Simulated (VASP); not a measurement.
# PbBr2F2 (P1) in VASP: notebook

Runs on PbBr2F2. Level: PBE. Tasks: single point.

All numbers are computed with VASP 6.6.1; they aren't measurements. Logs are shortened: lines on timing, memory, paths and dates and some standing lists are left out, and cuts for length are marked.

### 1 The cell of the first run

The typed cell holds 5 atoms: a = 4.228 Å, b = 4.442 Å, c = 7.596 Å, α = 91.04°, β = 88.77°, γ = 88.92°.

### 2 Single point, PBE

Input file INCAR:

```
  ALGO = Normal
  EDIFF = 1E-6
  ENCUT = 520
  GGA = PE
  GGA_COMPAT = F
  ISIF = 2
  ISMEAR = 1
  LASPH = T
  LCHARG = F
  LREAL = F
  LWAVE = F
  NBANDS = 29
  NELM = 120
  PREC = Accurate
  SIGMA = 0.15
```

Input file KPOINTS:

```
k-points
0
Gamma
  4 3 2
```

Input file POSCAR:

```
PbBr2F2
1.0
    4.2273240000      0.0410690000      0.0453920000
    0.0410690000      4.4420400000     -0.0391960000
    0.0824220000     -0.0711730000      7.5948810000
Pb F Br
1 2 2
Direct
    0.4922916931      0.0021353097      0.8264518682
    1.0144921454      0.9995913965      0.9234280507
    0.5721334932      0.4659447422      0.8866864256
    0.9725340543      0.5184009287      0.6559321966
    0.4981559466     -0.0089817860      0.3608294396
```

Potentials or basis: VASP PAW PBE potentials, release 64 (Pb_d, F, Br).

The run is started by

```bash
$ cat potpaw_PBE.64/Pb_d/POTCAR potpaw_PBE.64/F/POTCAR potpaw_PBE.64/Br/POTCAR > POTCAR
$ mpirun -np 1 vasp_std > vasp.out
```

OUTCAR:

```text
EDIFF = 1E-6
   ENCUT = 520
   GGA = PE
   ISIF = 2
   ISMEAR = 1
   LASPH = T
   LREAL = F
   NELM = 120
   PREC = Accurate

 ion  position               nearest neighbor table
   1  0.492  0.002  0.826-   2 2.14   3 2.14   2 2.34   3 2.45   4 3.17   4 3.35   4 3.37   4 3.44

   2  0.014  1.000  0.923-   1 2.14   1 2.34
   3  0.572  0.466  0.887-   1 2.14   1 2.45
   4  0.973  0.518  0.656-   1 3.17   1 3.35   1 3.37   1 3.44
   5  0.498  0.991  0.361-

  LATTYP: Found a triclinic cell.
 ALAT       =     4.4424027677
 B/A-ratio  =     2.6546523657
 C/A-ratio  =     0.9516847970
 COS(alpha) =     0.0003665900
 COS(beta)  =     0.0188623896
 COS(gamma) =     0.7650466175

  Lattice vectors:

 A1 = (  -0.0410690000,  -4.4420400000,   0.0391960000)
 A2 = (   0.0002840000,  -8.9552530000,   7.6732730000)
 A3 = (  -4.2273240000,  -0.0410690000,  -0.0453920000)

Analysis of symmetry for initial positions (statically):
=====================================================================
 Subroutine PRICEL returns:
 Original cell was already a primitive cell.

 Routine SETGRP: Setting up the symmetry group for a
 triclinic supercell.

 Subroutine GETGRP returns: Found  1 space group operations
 (whereof  1 operations were pure point group operations)
 out of a pool of  2 trial point group operations.

The static configuration has the point symmetry C_1 .

Analysis of symmetry for dynamics (positions and initial velocities):
=====================================================================
 Subroutine PRICEL returns:
 Original cell was already a primitive cell.

 Routine SETGRP: Setting up the symmetry group for a
 triclinic supercell.

 Subroutine GETGRP returns: Found  1 space group operations
 (whereof  1 operations were pure point group operations)
 out of a pool of  2 trial point group operations.

The dynamic configuration has the point symmetry C_1 .

 Subroutine INISYM returns: Found  1 space group operations
 (whereof  1 operations are pure point group operations),
 and found     1 'primitive' translations

----------------------------------------------------------------------------------------

                                     Primitive cell

  volume of cell :     142.5747

  direct lattice vectors                    reciprocal lattice vectors
     4.227324000  0.041069000  0.045392000     0.236605539 -0.002210383 -0.002588430
     0.041069000  4.442040000 -0.039196000    -0.002210383  0.225161057  0.002134013
     0.082422000 -0.071173000  7.594881000    -0.001425518  0.001175232  0.131694116

  length of vectors
     4.227767176  4.442402768  7.595661682     0.236630021  0.225182019  0.131707074

  position of ions in fractional coordinates (direct lattice)
     0.492291693  0.002135310  0.826451868
     0.014492145  0.999591397  0.923428051
     0.572133493  0.465944742  0.886686426
     0.972534054  0.518400929  0.655932197
     0.498155947  0.991018214  0.360829440

  ion indices of the primitive-cell ions
   primitive index   ion index
                 1           1
                 2           2
                 3           3
                 4           4
                 5           5

----------------------------------------------------------------------------------------

 KPOINTS: k-points

Automatic generation of k-mesh.
 Grid dimensions read from file:
 generate k-points for:    4    3    2

 Generating k-lattice:

  Cartesian coordinates                     Fractional coordinates (reciprocal lattice)
     0.059151385 -0.000552596 -0.000647108     0.250000000  0.000000000  0.000000000
    -0.000736794  0.075053686  0.000711338     0.000000000  0.333333333 -0.000000000
    -0.000712759  0.000587616  0.065847058     0.000000000  0.000000000  0.500000000

  Length of vectors
     0.059157505  0.075060673  0.065853537

  Shift w.r.t. Gamma in fractional coordinates (k-lattice)
     0.000000000  0.000000000  0.000000000

 Subroutine IBZKPT returns following result:
 ===========================================

 Found     14 irreducible k-points:

 Following reciprocal coordinates:
            Coordinates               Weight
  0.000000  0.000000  0.000000      1.000000
  0.250000 -0.000000  0.000000      2.000000
  0.500000 -0.000000  0.000000      1.000000
 -0.000000  0.333333  0.000000      2.000000
  0.250000  0.333333  0.000000      2.000000
  0.500000  0.333333  0.000000      2.000000
 -0.250000  0.333333  0.000000      2.000000
 -0.000000 -0.000000  0.500000      1.000000
  0.250000 -0.000000  0.500000      2.000000
  0.500000 -0.000000  0.500000      1.000000
 -0.000000  0.333333  0.500000      2.000000
  0.250000  0.333333  0.500000      2.000000
  0.500000  0.333333  0.500000      2.000000
 -0.250000  0.333333  0.500000      2.000000
   k-points           NKPTS =     14   k-points in BZ     NKDIM =     14   number of bands    NBANDS=     29
   number of dos      NEDOS =    301   number of ions     NIONS =      5
   total plane-waves  NPLWV =  64512
   dimension x,y,z NGX =    32 NGY =   36 NGZ =   56
   dimension x,y,z NGXF=    64 NGYF=   72 NGZF=  112
   ions per type =               1   2   2
   NGX,Y,Z   is equivalent  to a cutoff of  12.58, 13.47, 12.26 a.u.
   NGXF,Y,Z  is equivalent  to a cutoff of  25.17, 26.94, 24.51 a.u.
 SYSTEM =  unknown system
   PREC   = accura    normal or accurate (medium, high low for compatibility)
   ISTART =      0    job   : 0-new  1-cont  2-samecut
   ICHARG =      2    charge: 1-file 2-atom 10-const
   ISPIN  =      1    spin polarized calculation?
   LNONCOLLINEAR =      F non collinear calculations
   LSORBIT =      F    spin-orbit coupling
   LASPH  =      T    aspherical Exc in radial PAW
   ENCUT  =  520.0 eV  38.22 Ry    6.18 a.u.   7.86  8.26 14.12*2*pi/ulx,y,z
   NELM   =    120;   NELMIN=  2; NELMDL= -5     # of ELM steps
   EDIFF  = 0.1E-05   stopping-criterion for ELM
   LREAL  =      F    real-space projection
   EDIFFG = 0.1E-04   stopping-criterion for IOM
   NSW    =      0    number of steps for IOM
   IBRION =     -1    ionic relax: 0-MD 1-quasi-New 2-CG
   NFREE  =      0    steps in history (QN), initial steepest desc. (CG)
   ISIF   =      2    stress and relaxation
   ISYM   =      2    0-nonsym 1-usesym 2-fastsym
   POTIM  = 0.5000    time-step for ionic-motion
   TEBEG  =    0.0;   TEEND  =   0.0 temperature during run
   PSTRESS=    0.0 pullay stress
   NELECT =      42.0000    total number of electrons
   NUPDOWN=      -1.0000    fix difference up-down
   EMIN   =  10.00;   EMAX   =-10.00  energy-range for DOS
   EFERMI =   0.00;   METHOD = LEGACY
   ISMEAR =     1;   SIGMA  =   0.15  broadening in eV -4-tet -1-fermi 0-gaus
   EFERMI_NEDOS =   21; number of points for ismear=-14 and -15
   IALGO  =     38    algorithm
   IMIX   =      4    mixing-type and parameters
     AMIX     =   0.40;   BMIX     =  1.00
     AMIX_MAG =   1.60;   BMIX_MAG =  1.00
  volume/ion in A,a.u.               =      28.51       192.43
  Fermi-wavevector in a.u.,A,eV,Ry     =   1.089291  2.058461 16.144045  1.186554
  Thomas-Fermi vector in A             =   2.225491
   LORBIT       =      0    0 simple, 1 ext, 2 COOP (PROOUT), +10 PAW based schemes
   GGA     = PE    functional components
   LHFCALC =     F    Hartree Fock is set to
   AEXX    =    0.0000 exact exchange contribution
   IVDW    =     0    specifies the selected vdW correction
   LEPSILON=     F    determine dielectric tensor
   LRPA    =     F    only Hartree local field effects (RPA)
 non-spin polarized calculation
 Methfessel and Paxton  Order N= 1 SIGMA  =   0.15
  energy-cutoff  :      520.00
  volume of cell :      142.57
 maximum number of plane-waves:      3854
   NGX = 15   NGY = 17   NGZ = 29

 number of electron      42.0000000 magnetization

 Free energy of the ion-electron system (eV)
  ---------------------------------------------------
  ext. energy  EPLUGINS =         0.00000000
  ---------------------------------------------------
  free energy    TOTEN  =       -14.35167576 eV

  energy without entropy =      -14.35277002  energy(sigma->0) =      -14.35204051

 E-fermi :  -0.7450     XC(G=0):  -7.7001

 val. band max:       -0.7801711688   @ k =  -0.0000   0.3333   0.5000
 cond. band min:      -0.6923395677   @ k =  -0.0000   0.3333   0.0000
 fundamental gap:      0.0878316010
 Fermi energy:        -0.7449861193

 k-point     1 :       0.0000    0.0000    0.0000
  band No.  band energies     occupation
      1     -23.0518      2.00000
      2     -22.5709      2.00000
      3     -16.1542      2.00000
      4     -16.1334      2.00000
      5     -16.0758      2.00000
      6     -15.9913      2.00000
[... 21 lines left out ...]
     28       8.9481      0.00000
     29      10.2937      0.00000

 k-point     2 :       0.2500   -0.0000    0.0000
  band No.  band energies     occupation
      1     -23.0337      2.00000
      2     -22.5196      2.00000
      3     -16.1735      2.00000
      4     -16.1332      2.00000
      5     -16.0521      2.00000
      6     -16.0042      2.00000
[... 21 lines left out ...]
     28       9.0987      0.00000
     29       9.3705      0.00000

 k-point     3 :       0.5000   -0.0000    0.0000
  band No.  band energies     occupation
      1     -23.0176      2.00000
      2     -22.4645      2.00000
      3     -16.1510      2.00000
      4     -16.1279      2.00000
      5     -16.0260      2.00000
      6     -16.0184      2.00000
[... 21 lines left out ...]
     28       9.7785      0.00000
     29       9.9711      0.00000

 k-point     4 :      -0.0000    0.3333    0.0000
  band No.  band energies     occupation
      1     -22.9489      2.00000
      2     -22.5875      2.00000
      3     -16.1805      2.00000
      4     -16.1489      2.00000
      5     -16.1030      2.00000
      6     -15.9861      2.00000
[... 277 lines left out ...]
     28       9.2413      0.00000
     29       9.4972      0.00000

 k-point    13 :       0.5000    0.3333    0.5000
  band No.  band energies     occupation
      1     -22.9298      2.00000
      2     -22.4660      2.00000
      3     -16.1726      2.00000
      4     -16.1382      2.00000
      5     -16.0877      2.00000
      6     -16.0193      2.00000
[... 21 lines left out ...]
     28       9.3489      0.00000
     29       9.6902      0.00000

 k-point    14 :      -0.2500    0.3333    0.5000
  band No.  band energies     occupation
      1     -22.9374      2.00000
      2     -22.5300      2.00000
      3     -16.1763      2.00000
      4     -16.1555      2.00000
      5     -16.1013      2.00000
      6     -16.0084      2.00000
[... 21 lines left out ...]
     28       9.2069      0.00000
     29       9.4710      0.00000

------------------------ aborting loop because EDIFF is reached ----------------------------------------

  FORCE on cell =-STRESS in cart. coord.  units (eV):
  Direction    XX          YY          ZZ          XY          YZ          ZX
  --------------------------------------------------------------------------------------
  -------------------------------------------------------------------------------------
  Total        3.3329385      4.8110681      0.6328506      0.3209130      0.5207284      0.0339333
  in kB       37.4537457     54.0641607      7.1116296      3.6062451      5.8516624      0.3813238
  external PRESSURE =      32.8765120 kB  Pullay stress =       0.0000000 kB

 VOLUME and BASIS-vectors are now :
 -----------------------------------------------------------------------------
  energy-cutoff  :      520.00
  volume of cell :      142.57
      direct lattice vectors                 reciprocal lattice vectors
     4.227324000  0.041069000  0.045392000     0.236605539 -0.002210383 -0.002588430
     0.041069000  4.442040000 -0.039196000    -0.002210383  0.225161057  0.002134013
     0.082422000 -0.071173000  7.594881000    -0.001425518  0.001175232  0.131694116

 POSITION                                       TOTAL-FORCE (eV/Angst)
 -----------------------------------------------------------------------------------
      2.14928     -0.02912      6.29907         0.522894     -1.137441     -1.001435
      0.17843      4.37510      6.97480        -0.678592      0.072141      0.962338
      2.51081      2.03013      6.74199         0.080519      1.068893      0.864028
      4.18657      2.29601      5.00555         0.319199     -0.003063     -1.293594
      2.17631      4.39692      2.72422        -0.244021     -0.000530      0.468663
 -----------------------------------------------------------------------------------
    total drift:                               -0.000796     -0.000070      0.000052

  FREE ENERGIE OF THE ION-ELECTRON SYSTEM (eV)
  ---------------------------------------------------
  free  energy   TOTEN  =       -14.3516757568 eV

  energy  without entropy=      -14.3527700228  energy(sigma->0) =      -14.35204051
```

Wall time 2.4 min (1 thread of Intel Xeon 8481C, shared host); peak memory 0.26 GiB.

What came out:

```
Free energy            : -14.3517 eV
Pressure               : 3.3 GPa
Largest force          : 1.603 eV/Å
Band gap on the k mesh : 0.09 eV
```

Forces on the atoms (eV/Å):
```
Pb   0.523 -1.137 -1.001
F   -0.679  0.072  0.962
F    0.081  1.069  0.864
Br   0.319 -0.003 -1.294
Br  -0.244 -0.001  0.469
```

Caveat: the k points lie up to 0.47 Å⁻¹ apart; spin-orbit coupling is left out, which moves the levels of the heavy elements; forces of over 1 eV/Å act on the atoms, so gaps and moduli don't describe the material at rest.

### 3 Single point, PBE

Input file INCAR:

```
SYSTEM = PbBr2F2
  PREC = Accurate
  ENCUT = 520
  EDIFF = 1E-6
  ISMEAR = 1
  SIGMA = 0.15
  LREAL = .False.
  LASPH = .True.
  NELM = 120
  ALGO = Normal
  ISIF = 2
  LWAVE = .False.
  LCHARG = .False.
  GGA = PE
  NBANDS = 29
  GGA_COMPAT = .False.
```

Input file KPOINTS:

```
Automatic mesh
0
Gamma
  4 3 2
  0 0 0
```

Input file POSCAR:

```
PbBr2F2
1.0
    4.2273240000      0.0410690000      0.0453920000
    0.0410690000      4.4420400000     -0.0391960000
    0.0824220000     -0.0711730000      7.5948810000
Pb F Br
1 2 2
Direct
    0.4891521796     -0.0058114439      0.8319492588
    0.9665212178      1.0293359314      0.9749686032
    0.6506802468      0.5121059675      0.8834667492
    0.9945146572      0.5464637044      0.6020310499
    0.4770467737     -0.0344858480      0.3889862376
```

Potentials or basis: VASP PAW PBE potentials, release 64 (Pb_d, F, Br).

The run is started by

```bash
$ cat potpaw_PBE.64/Pb_d/POTCAR potpaw_PBE.64/F/POTCAR potpaw_PBE.64/Br/POTCAR > POTCAR
$ mpirun -np 1 vasp_std > vasp.out
```

Wall time 1.9 min (1 thread of Intel Xeon (Emerald Rapids), shared host); peak memory 0.27 GiB.

Results (log left out):

- Free energy: -14.9945 eV
- Pressure: -0.4 GPa
- Largest force: 0.716 eV/Å
- Band gap on the k mesh: zero (bands 21 and 22 overlap by 0.07 eV)

Forces on the atoms (eV/Å):
```
Pb  -0.229  0.437  0.418
F    0.371 -0.179 -0.122
F   -0.170 -0.241 -0.249
Br   0.565  0.281 -0.339
Br  -0.537 -0.298  0.291
```

Stress tensor (GPa, compression positive):
```
-2.16 -1.46  1.45
-1.46  1.95  0.23
 1.45  0.23 -1.05
```

Levels at points of the mesh, in eV from the Fermi level:
| k point | band 17 | band 18 | band 19 | band 20 | band 21 | band 22 | band 23 | band 24 | band 25 | band 26 |
| --- | --- | --- | --- | --- | --- | --- | --- | --- | --- | --- |
| (0.00, 0.00, 0.00) | -1.25 | -1.10 | -1.01 | -0.59 | -0.04 | 0.14 | 4.61 | 6.90 | 7.15 | 7.35 |
| (0.50, 0.00, 0.00) | -1.21 | -1.04 | -0.74 | -0.27 | -0.16 | -0.07 | 5.01 | 5.89 | 6.74 | 8.10 |
| (0.00, 0.00, 0.50) | -1.40 | -1.09 | -0.93 | -0.36 | 0.00 | 0.14 | 3.85 | 6.92 | 7.25 | 7.92 |
| (0.50, 0.00, 0.50) | -1.24 | -1.06 | -0.71 | -0.28 | -0.19 | 0.02 | 4.82 | 5.34 | 6.69 | 8.65 |

Caveat: the k points lie up to 0.47 Å⁻¹ apart; spin-orbit coupling is left out, which moves the levels of the heavy elements.

### 4 Single point, PBE

Input file INCAR:

```
  PREC = Accurate
  ENCUT = 520
  EDIFF = 1E-6
  ISMEAR = 1
  SIGMA = 0.15
  LREAL = False
  LASPH = True
  NELM = 120
  ALGO = Normal
  ISIF = 2
  LWAVE = False
  LCHARG = False
  GGA = PE
  NBANDS = 29
  GGA_COMPAT = False
```

Input file KPOINTS:

```
regular mesh
0
Gamma
  4 3 2
```

Input file POSCAR:

```
PbBr2F2
1.0
    4.2273240000      0.0410690000      0.0453920000
    0.0410690000      4.4420400000     -0.0391960000
    0.0824220000     -0.0711730000      7.5948810000
Pb F Br
1 2 2
Direct
    0.4768937231      0.0008931216      0.8465826979
    1.0566869746      1.0014903912      1.0192131098
    0.6706339864      0.4739313916      0.8495421847
    1.0836356638      0.6031081664      0.5217769755
    0.3935305378     -0.0928184027      0.4288402612
```

The run is started by

```bash
$ cat potpaw_PBE.64/Pb_d/POTCAR potpaw_PBE.64/F/POTCAR potpaw_PBE.64/Br/POTCAR > POTCAR
$ mpirun -np 1 vasp_std > vasp.out
```

Wall time 50 s (1 thread of Intel Xeon 8481C, shared host); peak memory 0.26 GiB.

It converged, with:

| Item | Value |
| --- | --- |
| Free energy | -15.0994 eV |
| Pressure | 7.9 GPa |
| Largest force | 7.672 eV/Å |
| Band gap on the k mesh | 2.25 eV |

Forces on the atoms (eV/Å):
```
Pb   0.578 -0.317  0.613
F   -0.415  0.011  0.011
F   -0.112  0.308 -0.102
Br  -4.706 -5.043  2.908
Br   4.656  5.041 -3.431
```

Stress tensor (GPa, compression positive):
```
 8.71  6.73 -3.89
 6.73 10.90 -3.99
-3.89 -3.99  3.98
```

Levels at points of the mesh, in eV from the valence-band top:
| k point | band 17 | band 18 | band 19 | band 20 | band 21 | band 22 | band 23 | band 24 | band 25 | band 26 |
| --- | --- | --- | --- | --- | --- | --- | --- | --- | --- | --- |
| (0.00, 0.00, 0.00) | -2.29 | -2.18 | -1.74 | -1.55 | -1.07 | 2.80 | 3.86 | 5.69 | 6.24 | 6.56 |
| (0.50, 0.00, 0.00) | -2.20 | -1.85 | -1.66 | -1.04 | -0.47 | 2.27 | 3.68 | 5.13 | 6.40 | 7.42 |
| (0.00, 0.00, 0.50) | -2.27 | -2.25 | -1.75 | -1.46 | -0.97 | 2.84 | 3.25 | 5.76 | 6.51 | 7.19 |
| (0.50, 0.00, 0.50) | -2.15 | -1.85 | -1.60 | -1.12 | -0.46 | 2.33 | 3.65 | 4.77 | 6.46 | 7.36 |

Caveat: the k points lie up to 0.47 Å⁻¹ apart; spin-orbit coupling is left out, which moves the levels of the heavy elements; forces of over 1 eV/Å act on the atoms, so gaps and moduli don't describe the material at rest. A k mesh can miss the band edges.

### 5 Summary

```tsv
cell	gap on the mesh (eV)	pressure (GPa)	largest force (eV/Å)
as given, atomic positions A	0.09	3.3	1.60
as given, atomic positions B	none	-0.4	0.72
as given, atomic positions C	2.25	7.9	7.67
```

Alike in all rows: task single point; level PBE; potentials or basis VASP PAW PBE potentials, release 64 (Pb_d, F, Br); no spin polarisation; k mesh 4 × 3 × 2; cutoff (eV) 520; smearing methfessel-paxton 0.15 eV.

Caveats: all runs use coarse meshes; spin-orbit coupling is left out, which moves the levels of the heavy elements; forces of over 1 eV/Å act on the atoms, so gaps and moduli don't describe the material at rest (at least some runs).

Absolute energies hang on the potentials; compare differences alone.
